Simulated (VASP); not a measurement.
# C (C2/m) in VASP: a series of runs

C is run at these levels: r2SCAN; tasks: single point.

All numbers are computed with VASP 6.6.1; they aren't measurements. Logs are shortened: lines on timing, memory, paths and dates and some standing lists are left out, and cuts for length are marked.

### 1 The cell of the first run

The structure is monoclinic, space group C2/m (No. 12). The conventional cell has a = 2.456 Å, b = 6.696 Å, c = 2.456 Å, α = 90.00°, β = 120.00°, γ = 90.00°. Within 1.5 Å of C (site symmetry m) lie 2 C at 1.08 to 1.39 Å.

### 2 Single point, r2SCAN (atom 1 (C) moved by (-0.600, +0.000) A along [1 1 0] and z)

POSCAR reads:

```
C
1.0
    0.0000000000      2.1270000000      3.3480000000
    1.2280000000      0.0000000000      3.3480000000
    1.2280000000      2.1270000000      0.0000000000
C
2
Direct
    0.2396829829      0.7603170171     -0.1058089297
    0.8333300000      0.1666700000      0.8333300000
```

INCAR.step1 reads:

```
SYSTEM = C
PREC = Accurate ; ENCUT = 520
ISMEAR = 0 ; SIGMA = 0.05
LREAL = .FALSE. ; LASPH = .TRUE.
NELM = 100 ; NBANDS = 11
GGA = PE ; ALGO = Normal
EDIFF = 1E-4 ; LWAVE = .TRUE.
LCHARG = .FALSE.
```

INCAR.step2 reads:

```
SYSTEM = C
PREC = Accurate ; ENCUT = 520
EDIFF = 1E-6 ; ISMEAR = 0
SIGMA = 0.05 ; LREAL = .FALSE.
LASPH = .TRUE. ; NELM = 100
ALGO = Normal ; ISIF = 2
LWAVE = .FALSE. ; LCHARG = .TRUE.
METAGGA = R2SCAN ; LMIXTAU = .TRUE.
LELF = .TRUE. ; LVHAR = .TRUE.
NBANDS = 11 ; ISTART = 1
```

KPOINTS reads:

```
regular mesh
0
G
  14 14 14
  0 0 0
```

Potentials or basis: VASP PAW PBE potentials, release 64 (C).

Started as:

```sh
$ cat potpaw_PBE.64/C/POTCAR > POTCAR
$ cp INCAR.step1 INCAR
$ mpirun -np 1 vasp_std > vasp.out
$ cp INCAR.step2 INCAR
$ mpirun -np 1 vasp_std > vasp.out
```

OUTCAR:

```text
SYSTEM = C
   PREC = Accurate
   ENCUT = 520
   EDIFF = 1E-6
   ISMEAR = 0
   LREAL = .FALSE.
   LASPH = .TRUE.
   NELM = 100
   ISIF = 2
   METAGGA = R2SCAN
   ISTART = 1

 ion  position               nearest neighbor table
   1  0.240  0.760  0.894-   2 1.08   2 1.39   2 2.00
   2  0.833  0.167  0.833-   1 1.08   1 1.39   1 2.00

  LATTYP: Found a face centered orthorhombic cell.
 ALAT       =     2.4560000000
 B/A-ratio  =     1.7320846906
 C/A-ratio  =     2.7263843648

  Lattice vectors:

 A1 = (   0.0000000000,   2.1270000000,   3.3480000000)
 A2 = (   1.2280000000,   0.0000000000,   3.3480000000)
 A3 = (   1.2280000000,   2.1270000000,   0.0000000000)

Analysis of symmetry for initial positions (statically):
=====================================================================
 Subroutine PRICEL returns:
 Original cell was already a primitive cell.

 Routine SETGRP: Setting up the symmetry group for a
 face centered orthorhombic supercell.

 Subroutine GETGRP returns: Found  4 space group operations
 (whereof  2 operations were pure point group operations)
 out of a pool of  8 trial point group operations.

The static configuration has the point symmetry C_1h.
 The point group associated with its full space group is C_2h.

Analysis of symmetry for dynamics (positions and initial velocities):
=====================================================================
 Subroutine PRICEL returns:
 Original cell was already a primitive cell.

 Routine SETGRP: Setting up the symmetry group for a
 face centered orthorhombic supercell.

 Subroutine GETGRP returns: Found  4 space group operations
 (whereof  2 operations were pure point group operations)
 out of a pool of  8 trial point group operations.

The dynamic configuration has the point symmetry C_1h.
 The point group associated with its full space group is C_2h.

 Subroutine INISYM returns: Found  4 space group operations
 (whereof  2 operations are pure point group operations),
 and found     1 'primitive' translations

----------------------------------------------------------------------------------------

                                     Primitive cell

  volume of cell :      17.4897

  direct lattice vectors                    reciprocal lattice vectors
     0.000000000  2.127000000  3.348000000    -0.407166124  0.235072873  0.149342891
     1.228000000  0.000000000  3.348000000     0.407166124 -0.235072873  0.149342891
     1.228000000  2.127000000  0.000000000     0.407166124  0.235072873 -0.149342891

  length of vectors
     3.966513961  3.566102635  2.456036034     0.493301943  0.493301943  0.493301943

  position of ions in fractional coordinates (direct lattice)
     0.239682983  0.760317017  0.894191070
     0.833330000  0.166670000  0.833330000

  ion indices of the primitive-cell ions
   primitive index   ion index
                 1           1
                 2           2

----------------------------------------------------------------------------------------

 KPOINTS: regular mesh

Automatic generation of k-mesh.
 Grid dimensions read from file:
 generate k-points for:   14   14   14

 Generating k-lattice:

  Cartesian coordinates                     Fractional coordinates (reciprocal lattice)
    -0.029083295  0.016790919  0.010667349     0.071428571  0.000000000  0.000000000
     0.029083295 -0.016790919  0.010667349     0.000000000  0.071428571  0.000000000
     0.029083295  0.016790919 -0.010667349     0.000000000  0.000000000  0.071428571

  Length of vectors
     0.035235853  0.035235853  0.035235853

  Shift w.r.t. Gamma in fractional coordinates (k-lattice)
     0.000000000  0.000000000  0.000000000

 Subroutine IBZKPT returns following result:
 ===========================================

 Found    744 irreducible k-points:

 Following reciprocal coordinates:
            Coordinates               Weight
  0.000000  0.000000  0.000000      1.000000
  0.071429  0.000000  0.000000      4.000000
 -0.071429 -0.071429 -0.071429      4.000000
  0.142857  0.000000  0.000000      4.000000
 -0.142857 -0.142857 -0.142857      4.000000
  0.214286  0.000000  0.000000      4.000000
[... 16 lines left out ...]
  0.357143  0.071429 -0.000000      4.000000
 -0.357143 -0.357143 -0.285714      4.000000
 [... further k-points ...]
   k-points           NKPTS =    744   k-points in BZ     NKDIM =    744   number of bands    NBANDS=     11
   number of dos      NEDOS =    301   number of ions     NIONS =      2
   total plane-waves  NPLWV =  15120
   dimension x,y,z NGX =    30 NGY =   28 NGZ =   18
   dimension x,y,z NGXF=    60 NGYF=   56 NGZF=   36
   ions per type =               2
   NGX,Y,Z   is equivalent  to a cutoff of  12.57, 13.05, 12.18 a.u.
   NGXF,Y,Z  is equivalent  to a cutoff of  25.15, 26.11, 24.37 a.u.
 SYSTEM =  C
   PREC   = accura    normal or accurate (medium, high low for compatibility)
   ISTART =      1    job   : 0-new  1-cont  2-samecut
   ICHARG =      0    charge: 1-file 2-atom 10-const
   ISPIN  =      1    spin polarized calculation?
   LNONCOLLINEAR =      F non collinear calculations
   LSORBIT =      F    spin-orbit coupling
   LASPH  =      T    aspherical Exc in radial PAW
   ENCUT  =  520.0 eV  38.22 Ry    6.18 a.u.   7.38  6.63  4.57*2*pi/ulx,y,z
   NELM   =    100;   NELMIN=  2; NELMDL=  0     # of ELM steps
   EDIFF  = 0.1E-05   stopping-criterion for ELM
   LREAL  =      F    real-space projection
   EDIFFG = 0.1E-04   stopping-criterion for IOM
   NSW    =      0    number of steps for IOM
   IBRION =     -1    ionic relax: 0-MD 1-quasi-New 2-CG
   NFREE  =      0    steps in history (QN), initial steepest desc. (CG)
   ISIF   =      2    stress and relaxation
   ISYM   =      2    0-nonsym 1-usesym 2-fastsym
   POTIM  = 0.5000    time-step for ionic-motion
   TEBEG  =    0.0;   TEEND  =   0.0 temperature during run
   PSTRESS=    0.0 pullay stress
   NELECT =       8.0000    total number of electrons
   NUPDOWN=      -1.0000    fix difference up-down
   EMIN   =  10.00;   EMAX   =-10.00  energy-range for DOS
   EFERMI =   0.00;   METHOD = LEGACY
   ISMEAR =     0;   SIGMA  =   0.05  broadening in eV -4-tet -1-fermi 0-gaus
   EFERMI_NEDOS =   21; number of points for ismear=-14 and -15
   IALGO  =     38    algorithm
   IMIX   =      4    mixing-type and parameters
     AMIX     =   0.40;   BMIX     =  1.00
     AMIX_MAG =   1.60;   BMIX_MAG =  1.00
  volume/ion in A,a.u.               =       8.74        59.01
  Fermi-wavevector in a.u.,A,eV,Ry     =   1.261376  2.383654 21.647797  1.591068
  Thomas-Fermi vector in A             =   2.394838
   LORBIT       =      0    0 simple, 1 ext, 2 COOP (PROOUT), +10 PAW based schemes
   METAGGA = R2SCAN    functional components
   LHFCALC =     F    Hartree Fock is set to
   AEXX    =    0.0000 exact exchange contribution
   IVDW    =     0    specifies the selected vdW correction
   LEPSILON=     F    determine dielectric tensor
   LRPA    =     F    only Hartree local field effects (RPA)
 non-spin polarized calculation
 Gauss-broadening in eV      SIGMA  =   0.05
  energy-cutoff  :      520.00
  volume of cell :       17.49
 maximum number of plane-waves:       499
 NGX is ok and might be reduce to    30

 number of electron       8.0000000 magnetization

 Free energy of the ion-electron system (eV)
  ---------------------------------------------------
  ext. energy  EPLUGINS =         0.00000000
  ---------------------------------------------------
  free energy    TOTEN  =       -14.61499038 eV

  energy without entropy =      -14.61488928  energy(sigma->0) =      -14.61493983

 E-fermi :   4.8236     XC(G=0): -10.9620

 val. band max:        4.7907390331   @ k =   0.0000   0.4286   0.4286
 cond. band min:       4.8679311423   @ k =  -0.0714   0.3571   0.4286
 fundamental gap:      0.0771921091
 Fermi energy:         4.8235841189

 k-point     1 :       0.0000    0.0000    0.0000
  band No.  band energies     occupation
      1     -16.3375      2.00000
      2      -4.9767      2.00000
      3      -2.9782      2.00000
      4       4.6962      1.99968
      5       9.0426      0.00000
      6      13.0887      0.00000
      7      17.0849      0.00000
      8      18.8666      0.00000
      9      24.6451      0.00000
     10      24.7700      0.00000
     11      28.4008      0.00000

 k-point     2 :       0.0714    0.0000    0.0000
  band No.  band energies     occupation
      1     -16.2182      2.00000
      2      -5.1007      2.00000
      3      -2.8585      2.00000
      4       4.6680      1.99999
      5       9.2274      0.00000
      6      12.1447      0.00000
      7      17.4106      0.00000
      8      18.0455      0.00000
      9      24.6389      0.00000
     10      26.1445      0.00000
     11      28.1462      0.00000

 k-point     3 :      -0.0714   -0.0714   -0.0714
  band No.  band energies     occupation
      1     -16.2069      2.00000
      2      -5.0496      2.00000
      3      -2.9001      2.00000
      4       4.0241      2.00000
      5       9.2601      0.00000
      6      13.0321      0.00000
      7      17.3963      0.00000
      8      18.7217      0.00000
      9      24.3813      0.00000
     10      26.1176      0.00000
     11      27.0079      0.00000

 k-point     4 :       0.1429    0.0000    0.0000
  band No.  band energies     occupation
      1     -15.8641      2.00000
      2      -5.4737      2.00000
      3      -2.4990      2.00000
      4       4.5882      2.00000
      5       9.5341      0.00000
      6      10.5019      0.00000
      7      16.0554      0.00000
      8      17.9676      0.00000
      9      25.3595      0.00000
     10      27.4783      0.00000
     11      28.9080      0.00000

 k-point     5 :      -0.1429   -0.1429   -0.1429
  band No.  band energies     occupation
      1     -15.8188      2.00000
      2      -5.2503      2.00000
      3      -2.6697      2.00000
      4       2.3467      2.00000
      5       9.8966      0.00000
      6      12.7958      0.00000
      7      18.2309      0.00000
      8      18.3092      0.00000
      9      24.1444      0.00000
     10      25.0912      0.00000
     11      28.4843      0.00000
[... 211 lines left out ...]
 k-point    21 :       0.2857    0.0714    0.0000
  band No.  band energies     occupation
      1     -15.2420      2.00000
      2      -6.0963      2.00000
      3      -2.2337      2.00000
      4       4.4586      2.00000
      5       8.0570      0.00000
      6      11.6789      0.00000
      7      13.8149      0.00000
      8      18.5637      0.00000
      9      25.8716      0.00000
     10      27.4495      0.00000
     11      28.7160      0.00000

 k-point    22 :      -0.2857   -0.2857   -0.2143
  band No.  band energies     occupation
      1     -15.1401      2.00000
      2      -5.5282      2.00000
      3      -2.6077      2.00000
      4       0.1979      2.00000
      5      11.5519      0.00000
      6      12.4402      0.00000
      7      17.7067      0.00000
      8      19.3367      0.00000
      9      21.8969      0.00000
     10      26.5106      0.00000
     11      28.7641      0.00000

 k-point    23 :       0.3571    0.0714   -0.0000
  band No.  band energies     occupation
      1     -14.4611      2.00000
      2      -6.9533      2.00000
      3      -1.4165      2.00000
      4       4.3192      2.00000
      5       6.4047      0.00000
      6      11.0410      0.00000
      7      13.4484      0.00000
      8      19.1330      0.00000
      9      25.4273      0.00000
     10      27.0238      0.00000
     11      28.4987      0.00000

 k-point    24 :      -0.3571   -0.3571   -0.2857
  band No.  band energies     occupation
      1     -14.2856      2.00000
      2      -5.8322      2.00000
      3      -2.1711      2.00000
      4      -1.9706      2.00000
      5      11.9510      0.00000
      6      12.6919      0.00000
      7      17.0464      0.00000
      8      20.1384      0.00000
      9      20.4874      0.00000
     10      27.4210      0.00000
     11      28.2088      0.00000

 [... further k-points ...]

------------------------ aborting loop because EDIFF is reached ----------------------------------------

  FORCE on cell =-STRESS in cart. coord.  units (eV):
  Direction    XX          YY          ZZ          XY          YZ          ZX
  --------------------------------------------------------------------------------------
  -------------------------------------------------------------------------------------
  Total       11.0770213     20.8376059      0.0488778     -2.7334320      0.0000000      0.0000000
  in kB     1014.7341409   1908.8732890      4.4775542   -250.4018669      0.0000000      0.0000000
  external PRESSURE =     976.0283280 kB  Pullay stress =       0.0000000 kB

 VOLUME and BASIS-vectors are now :
 -----------------------------------------------------------------------------
  energy-cutoff  :      520.00
  volume of cell :       17.49
      direct lattice vectors                 reciprocal lattice vectors
     0.000000000  2.127000000  3.348000000    -0.407166124  0.235072873  0.149342891
     1.228000000  0.000000000  3.348000000     0.407166124 -0.235072873  0.149342891
     1.228000000  2.127000000  0.000000000     0.407166124  0.235072873 -0.149342891

 POSITION                                       TOTAL-FORCE (eV/Angst)
 -----------------------------------------------------------------------------------
      2.03174      2.41175      3.34800        -7.811426     21.131272      0.000000
      1.22800      3.54499      3.34800         7.811426    -21.131272      0.000000
 -----------------------------------------------------------------------------------
    total drift:                               -0.000003     -0.000001      0.000007

  FREE ENERGIE OF THE ION-ELECTRON SYSTEM (eV)
  ---------------------------------------------------
  free  energy   TOTEN  =       -14.6149903834 eV

  energy  without entropy=      -14.6148892810  energy(sigma->0) =      -14.61493983
```

Run time: 9.6 min. Hardware: 1 thread of Intel Xeon Platinum 8559C (Emerald Rapids), shared host; peak memory 0.23 GiB.

Results:

```
Free energy            : -14.6150 eV
Pressure               : 97.6 GPa
Largest force          : 22.529 eV/Å
Band gap on the k mesh : zero (bands 4 and 5 overlap by 0.83 eV)
```

Forces in eV/Å, atoms in the order of the input:
```
C    -7.811  21.131   0.000
C     7.811 -21.131   0.000
```

Levels at points of the mesh, in eV from the Fermi level:
```tsv
k point	band 1	band 2	band 3	band 4	band 5	band 6	band 7	band 8
(0.00, 0.00, 0.00)	-21.16	-9.80	-7.80	-0.13	4.22	8.27	12.26	14.04
(0.50, 0.00, 0.00)	-16.91	-14.41	-3.13	-0.90	-0.45	1.06	12.54	13.47
(0.50, 0.50, 0.50)	-16.71	-11.63	-10.70	-5.61	6.57	7.52	12.26	14.31
(0.50, 0.50, 0.00)	-20.87	-9.78	-9.65	-0.18	8.20	9.99	12.22	14.04
(0.50, 0.00, 0.50)	-17.01	-14.57	-3.18	-2.05	1.39	3.39	9.87	11.83
(0.00, 0.50, 0.50)	-16.87	-14.37	-3.24	-3.23	-0.51	3.36	13.98	15.27
```

Caveat: the cell differs from its parent crystal (atom 1 (C) moved by (-0.600, +0.000) A along [1 1 0] and z); the stress differs along the axes, from 0 to 191 GPa; the PAW data sets were made with another functional, which shifts forces and pressure a little.

[end of part 1 of 2]

The gap in the log of VASP goes by the Fermi energy; the results here count the filled bands.